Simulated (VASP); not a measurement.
# FeBiO3 (R3c) in VASP: single point with r2SCAN

Aim: the single point of FeBiO3 with r2SCAN.

All numbers are computed with VASP 6.6.1; they aren't measurements. Logs are shortened: lines on timing, memory, paths and dates and some standing lists are left out, and cuts for length are marked.

## Step 1: The cell of the first run

Symmetry: R3c, No. 161, trigonal system. The conventional cell has a = 5.568 Å, b = 5.568 Å, c = 13.854 Å, α = 90.00°, β = 90.00°, γ = 120.00°. Bi (site symmetry 3) has 12 O at 2.27 to 3.43 Å and 7 Fe at 3.06 to 3.57 Å within 3.6 Å. Fe (site symmetry 3) has 6 O at 1.95 to 2.10 Å within 2.6 Å. O (site symmetry 1) has 2 Fe at 1.95 to 2.10 Å and 2 Bi at 2.27 to 2.53 Å and 8 O at 2.70 to 2.99 Å within 3.0 Å.

## Step 2: Single point, r2SCAN

File POSCAR:

```
FeBiO3
1.0
    2.7837726600      1.6072083200      4.6179712000
   -2.7837726600      1.6072083200      4.6179712000
    0.0000000000     -3.2144266000      4.6179712000
Bi Fe O
2 2 6
Direct
    0.0000000000      0.0000000000      0.0000000000
    0.5000000000      0.5000000000      0.5000000000
    0.2208400000      0.2208400000      0.2208400000
    0.7208400000      0.7208400000      0.7208400000
    0.4001900000      0.5228900000      0.9352900000
    0.9352900000      0.4001900000      0.5228900000
    0.5228900000      0.9352900000      0.4001900000
    0.4352900000      0.0228900000      0.9001900000
    0.0228900000      0.9001900000      0.4352900000
    0.9001900000      0.4352900000      0.0228900000
```

File INCAR.step1:

```
  ALGO = Normal
  EDIFF = 1E-5
  ENCUT = 660
  GGA = PE
  GGA_COMPAT = False
  ISMEAR = -1
  LASPH = True
  LCHARG = False
  LREAL = False
  LWAVE = True
  NBANDS = 52
  NELM = 120
  PREC = Accurate
  SIGMA = 0.1
```

File INCAR.step2:

```
  ALGO = Normal
  EDIFF = 1E-6
  ENCUT = 660
  GGA_COMPAT = False
  ISIF = 2
  ISMEAR = -1
  ISTART = 1
  LASPH = True
  LCHARG = False
  LMIXTAU = True
  LREAL = False
  LWAVE = False
  METAGGA = R2SCAN
  NBANDS = 52
  NELM = 120
  PREC = Accurate
  SIGMA = 0.1
```

File KPOINTS:

```
k-points
0
Gamma
  7 7 7
```

Potentials or basis: VASP PAW PBE potentials, release 64 (Bi_d, Fe, O).

Run with:

```sh
$ cat potpaw_PBE.64/Bi_d/POTCAR potpaw_PBE.64/Fe/POTCAR potpaw_PBE.64/O/POTCAR > POTCAR
$ cp INCAR.step1 INCAR
$ mpirun -np 1 vasp_std > vasp.out
$ cp INCAR.step2 INCAR
$ mpirun -np 1 vasp_std > vasp.out
```

OUTCAR:

```text
EDIFF = 1E-6
   ENCUT = 660
   ISIF = 2
   ISMEAR = -1
   ISTART = 1
   LASPH = True
   LREAL = False
   METAGGA = R2SCAN
   NELM = 120
   PREC = Accurate

 ion  position               nearest neighbor table
   1  0.000  0.000  0.000-   8 2.27  10 2.27   9 2.27   7 2.53   5 2.53   6 2.53   3 3.06   4 3.30
                             4 3.30   4 3.30
   2  0.500  0.500  0.500-   7 2.27   6 2.27   5 2.27   8 2.53   9 2.53  10 2.53   4 3.06   3 3.30
                             3 3.30   3 3.30
   3  0.221  0.221  0.221-   5 1.95   7 1.95   6 1.95   9 2.10  10 2.10   8 2.10   1 3.06   2 3.30
                             2 3.30   2 3.30
   4  0.721  0.721  0.721-   9 1.95   8 1.95  10 1.95   5 2.10   6 2.10   7 2.10   2 3.06   1 3.30
                             1 3.30   1 3.30
   5  0.400  0.523  0.935-   3 1.95   4 2.10   2 2.27   1 2.53
   6  0.935  0.400  0.523-   3 1.95   4 2.10   2 2.27   1 2.53
   7  0.523  0.935  0.400-   3 1.95   4 2.10   2 2.27   1 2.53
   8  0.435  0.023  0.900-   4 1.95   3 2.10   1 2.27   2 2.53
   9  0.023  0.900  0.435-   4 1.95   3 2.10   1 2.27   2 2.53
  10  0.900  0.435  0.023-   4 1.95   3 2.10   1 2.27   2 2.53

  LATTYP: Found a trigonal (rhomboedric) cell.
 ALAT       =     5.6265590560
 COS(alpha) =     0.5104334203

  Lattice vectors:

 A1 = (   2.7837726600,   1.6072083200,   4.6179712000)
 A2 = (  -2.7837726600,   1.6072083200,   4.6179712000)
 A3 = (   0.0000000000,  -3.2144266000,   4.6179712000)

Analysis of symmetry for initial positions (statically):
=====================================================================
 Subroutine PRICEL returns:
 Original cell was already a primitive cell.

 Routine SETGRP: Setting up the symmetry group for a
 trigonal (rhombohedral) supercell.

 Subroutine GETGRP returns: Found  6 space group operations
 (whereof  3 operations were pure point group operations)
 out of a pool of 12 trial point group operations.

The static configuration has the point symmetry C_3 .
 The point group associated with its full space group is C_3v.

Analysis of symmetry for dynamics (positions and initial velocities):
=====================================================================
 Subroutine PRICEL returns:
 Original cell was already a primitive cell.

 Routine SETGRP: Setting up the symmetry group for a
 trigonal (rhombohedral) supercell.

 Subroutine GETGRP returns: Found  6 space group operations
 (whereof  3 operations were pure point group operations)
 out of a pool of 12 trial point group operations.

The dynamic configuration has the point symmetry C_3 .
 The point group associated with its full space group is C_3v.

 Subroutine INISYM returns: Found  6 space group operations
 (whereof  3 operations are pure point group operations),
 and found     1 'primitive' translations

----------------------------------------------------------------------------------------

                                     Primitive cell

  volume of cell :     123.9679

  direct lattice vectors                    reciprocal lattice vectors
     2.783772660  1.607208320  4.617971200     0.179612368  0.103699266  0.072181844
    -2.783772660  1.607208320  4.617971200    -0.179612368  0.103699266  0.072181844
     0.000000000 -3.214426600  4.617971200     0.000000000 -0.207398531  0.072181621

  length of vectors
     5.626559056  5.626559056  5.626561683     0.219600453  0.219600453  0.219600403

  position of ions in fractional coordinates (direct lattice)
     0.000000000  0.000000000  0.000000000
     0.500000000  0.500000000  0.500000000
     0.220840000  0.220840000  0.220840000
     0.720840000  0.720840000  0.720840000
     0.400190000  0.522890000  0.935290000
     0.935290000  0.400190000  0.522890000
     0.522890000  0.935290000  0.400190000
     0.435290000  0.022890000  0.900190000
     0.022890000  0.900190000  0.435290000
     0.900190000  0.435290000  0.022890000

  ion indices of the primitive-cell ions
   primitive index   ion index
                 1           1
                 2           2
                 3           3
                 4           4
                 5           5
                 6           6
                 7           7
                 8           8
                 9           9
                10          10

----------------------------------------------------------------------------------------

 KPOINTS: k-points

Automatic generation of k-mesh.
 Grid dimensions read from file:
 generate k-points for:    7    7    7

 Generating k-lattice:

  Cartesian coordinates                     Fractional coordinates (reciprocal lattice)
     0.025658910  0.014814181  0.010311692     0.142857143 -0.000000000  0.000000000
    -0.025658910  0.014814181  0.010311692    -0.000000000  0.142857143  0.000000000
     0.000000000 -0.029628362  0.010311660     0.000000000  0.000000000  0.142857143

  Length of vectors
     0.031371493  0.031371493  0.031371486

  Shift w.r.t. Gamma in fractional coordinates (k-lattice)
     0.000000000  0.000000000  0.000000000

 Subroutine IBZKPT returns following result:
 ===========================================

 Found     44 irreducible k-points:

 Following reciprocal coordinates:
            Coordinates               Weight
  0.000000  0.000000  0.000000      1.000000
  0.142857 -0.000000  0.000000      6.000000
  0.285714  0.000000  0.000000      6.000000
  0.428571  0.000000  0.000000      6.000000
  0.142857  0.142857  0.000000      6.000000
  0.285714  0.142857  0.000000     12.000000
[... 16 lines left out ...]
  0.285714  0.285714  0.142857      6.000000
  0.428571  0.285714  0.142857     12.000000
 [... further k-points ...]
   k-points           NKPTS =     44   k-points in BZ     NKDIM =     44   number of bands    NBANDS=     52
   number of dos      NEDOS =    301   number of ions     NIONS =     10
   total plane-waves  NPLWV = 110592
   dimension x,y,z NGX =    48 NGY =   48 NGZ =   48
   dimension x,y,z NGXF=    96 NGYF=   96 NGZF=   96
   ions per type =               2   2   6
   NGX,Y,Z   is equivalent  to a cutoff of  14.18, 14.18, 14.18 a.u.
   NGXF,Y,Z  is equivalent  to a cutoff of  28.36, 28.36, 28.36 a.u.
 SYSTEM =  unknown system
   PREC   = accura    normal or accurate (medium, high low for compatibility)
   ISTART =      1    job   : 0-new  1-cont  2-samecut
   ICHARG =      0    charge: 1-file 2-atom 10-const
   ISPIN  =      1    spin polarized calculation?
   LNONCOLLINEAR =      F non collinear calculations
   LSORBIT =      F    spin-orbit coupling
   LASPH  =      T    aspherical Exc in radial PAW
   ENCUT  =  660.0 eV  48.51 Ry    6.96 a.u.  11.79 11.79 11.79*2*pi/ulx,y,z
   NELM   =    120;   NELMIN=  2; NELMDL=  0     # of ELM steps
   EDIFF  = 0.1E-05   stopping-criterion for ELM
   LREAL  =      F    real-space projection
   EDIFFG = 0.1E-04   stopping-criterion for IOM
   NSW    =      0    number of steps for IOM
   IBRION =     -1    ionic relax: 0-MD 1-quasi-New 2-CG
   NFREE  =      0    steps in history (QN), initial steepest desc. (CG)
   ISIF   =      2    stress and relaxation
   ISYM   =      2    0-nonsym 1-usesym 2-fastsym
   POTIM  = 0.5000    time-step for ionic-motion
   TEBEG  =    0.0;   TEEND  =   0.0 temperature during run
   PSTRESS=    0.0 pullay stress
   NELECT =      82.0000    total number of electrons
   NUPDOWN=      -1.0000    fix difference up-down
   EMIN   =  10.00;   EMAX   =-10.00  energy-range for DOS
   EFERMI =   0.00;   METHOD = LEGACY
   ISMEAR =    -1;   SIGMA  =   0.10  broadening in eV -4-tet -1-fermi 0-gaus
   EFERMI_NEDOS =   21; number of points for ismear=-14 and -15
   IALGO  =     38    algorithm
   IMIX   =      4    mixing-type and parameters
     AMIX     =   0.40;   BMIX     =  1.00
     AMIX_MAG =   1.60;   BMIX_MAG =  1.00
  volume/ion in A,a.u.               =      12.40        83.66
  Fermi-wavevector in a.u.,A,eV,Ry     =   1.426406  2.695516 27.682859  2.034633
  Thomas-Fermi vector in A             =   2.546686
   LORBIT       =      0    0 simple, 1 ext, 2 COOP (PROOUT), +10 PAW based schemes
   METAGGA = R2SCAN    functional components
   LHFCALC =     F    Hartree Fock is set to
   AEXX    =    0.0000 exact exchange contribution
   IVDW    =     0    specifies the selected vdW correction
   LEPSILON=     F    determine dielectric tensor
   LRPA    =     F    only Hartree local field effects (RPA)
 non-spin polarized calculation
  energy-cutoff  :      660.00
  volume of cell :      123.97
 maximum number of plane-waves:      4793
   NGX = 23   NGY = 23   NGZ = 23

 number of electron      82.0000001 magnetization

 Free energy of the ion-electron system (eV)
  ---------------------------------------------------
  ext. energy  EPLUGINS =         0.00000000
  ---------------------------------------------------
  free energy    TOTEN  =      -192.90056517 eV

  energy without entropy =     -192.60808089  energy(sigma->0) =     -192.75432303

 E-fermi :   5.9572     XC(G=0): -12.0633

 val. band max:        5.9510301383   @ k =  -0.4286   0.2857   0.1429
 cond. band min:       5.9742388875   @ k =  -0.4286   0.4286   0.2857
 fundamental gap:      0.0232087492
 Fermi energy:         5.9571666909

 k-point     1 :       0.0000    0.0000    0.0000
  band No.  band energies     occupation
      1     -17.8191      2.00000
      2     -17.8191      2.00000
      3     -17.7033      2.00000
      4     -17.7033      2.00000
      5     -17.6756      2.00000
      6     -17.6561      2.00000
[... 44 lines left out ...]
     51      11.8408      0.00000
     52      12.1579      0.00000

 k-point     2 :       0.1429   -0.0000    0.0000
  band No.  band energies     occupation
      1     -17.8119      2.00000
      2     -17.8114      2.00000
      3     -17.7032      2.00000
      4     -17.7028      2.00000
      5     -17.6758      2.00000
      6     -17.6585      2.00000
[... 44 lines left out ...]
     51      11.8352      0.00000
     52      12.1079      0.00000

 k-point     3 :       0.2857    0.0000    0.0000
  band No.  band energies     occupation
      1     -17.7917      2.00000
      2     -17.7902      2.00000
      3     -17.7088      2.00000
      4     -17.7086      2.00000
      5     -17.6719      2.00000
      6     -17.6613      2.00000
[... 44 lines left out ...]
     51      11.7316      0.00000
     52      11.9409      0.00000
[... 1046 lines left out ...]
 k-point    23 :       0.2857    0.2857    0.1429
  band No.  band energies     occupation
      1     -17.8082      2.00000
      2     -17.7780      2.00000
      3     -17.7190      2.00000
      4     -17.6955      2.00000
      5     -17.6704      2.00000
      6     -17.6550      2.00000
[... 44 lines left out ...]
     51      11.4099      0.00000
     52      11.6861      0.00000

 k-point    24 :       0.4286    0.2857    0.1429
  band No.  band energies     occupation
      1     -17.8012      2.00000
      2     -17.7534      2.00000
      3     -17.7350      2.00000
      4     -17.6940      2.00000
      5     -17.6695      2.00000
      6     -17.6556      2.00000
[... 44 lines left out ...]
     51      11.3351      0.00000
     52      11.5972      0.00000

 [... further k-points ...]
[... 5 lines left out ...]
  --------------------------------------------------------------------------------------
  -------------------------------------------------------------------------------------
  Total       -9.5616694     -9.5616664     -9.0733565      0.0000000      0.0000065      0.0000000
  in kB     -123.5762472   -123.5762080   -117.2652281      0.0000000      0.0000843      0.0000000
  external PRESSURE =    -121.4725611 kB  Pullay stress =       0.0000000 kB

 VOLUME and BASIS-vectors are now :
 -----------------------------------------------------------------------------
  energy-cutoff  :      660.00
  volume of cell :      123.97
      direct lattice vectors                 reciprocal lattice vectors
     2.783772660  1.607208320  4.617971200     0.179612368  0.103699266  0.072181844
    -2.783772660  1.607208320  4.617971200    -0.179612368  0.103699266  0.072181844
     0.000000000 -3.214426600  4.617971200     0.000000000 -0.207398531  0.072181621

 POSITION                                       TOTAL-FORCE (eV/Angst)
 -----------------------------------------------------------------------------------
      0.00000      0.00000      0.00000        -0.000000     -0.000000      0.050314
      0.00000     -0.00000      6.92696        -0.000000     -0.000000      0.050314
      0.00000     -0.00000      3.05950        -0.000000      0.000001     -0.731653
      0.00000     -0.00001      9.98646        -0.000000      0.000001     -0.731653
     -0.34157     -1.52284      8.58190        -0.003964     -0.180358      0.227113
      1.48960      0.46560      8.58190         0.158177      0.086746      0.227113
     -1.14803      1.05722      8.58190        -0.154212      0.093612      0.227113
      1.14803     -2.15720      6.27291         0.154212      0.093612      0.227113
     -2.44220      0.08437      6.27291         0.003964     -0.180358      0.227113
      1.29418      2.07282      6.27291        -0.158177      0.086746      0.227113
 -----------------------------------------------------------------------------------
    total drift:                               -0.000000     -0.000012      0.001584

  FREE ENERGIE OF THE ION-ELECTRON SYSTEM (eV)
  ---------------------------------------------------
  free  energy   TOTEN  =      -192.9005651744 eV

  energy  without entropy=     -192.6080808941  energy(sigma->0) =     -192.75432303
```

Wall time 14 min (1 thread of Intel Xeon 6975P-C (Granite Rapids), shared host); peak memory 0.59 GiB.

What came out:

```yaml
Free_energy: -192.9006 eV
Pressure: -12.1 GPa
Largest_force: 0.732 eV/Å
Band_gap_on_the_k_mesh: zero (bands 41 and 42 overlap by 0.25 eV)
```

Forces in eV/Å, atoms in the order of the input:
```
Bi   0.000  0.000  0.050
Bi   0.000  0.000  0.050
Fe   0.000  0.000 -0.732
Fe   0.000  0.000 -0.732
O   -0.004 -0.180  0.227
O    0.158  0.087  0.227
O   -0.154  0.094  0.227
O    0.154  0.094  0.227
O    0.004 -0.180  0.227
O   -0.158  0.087  0.227
```

Levels at points of the mesh, in eV from the Fermi level:
```csv
k point,band 37,band 38,band 39,band 40,band 41,band 42,band 43,band 44,band 45,band 46
"(0.00, 0.00, 0.00)",-0.79,-0.79,-0.35,-0.27,-0.27,-0.13,0.97,0.97,3.18,3.18
```

Caveat: the cell stands under tension; the PAW data sets were made with another functional, which shifts forces and pressure a little; spin-orbit coupling is left out, which moves the levels of the heavy elements; the run has no spin polarisation; semilocal functionals often make such compounds metallic where correlation or magnetic order opens a gap, which also shifts bond lengths. Spin polarisation is off, so any magnetic state and its effect on volume and gap are missing.
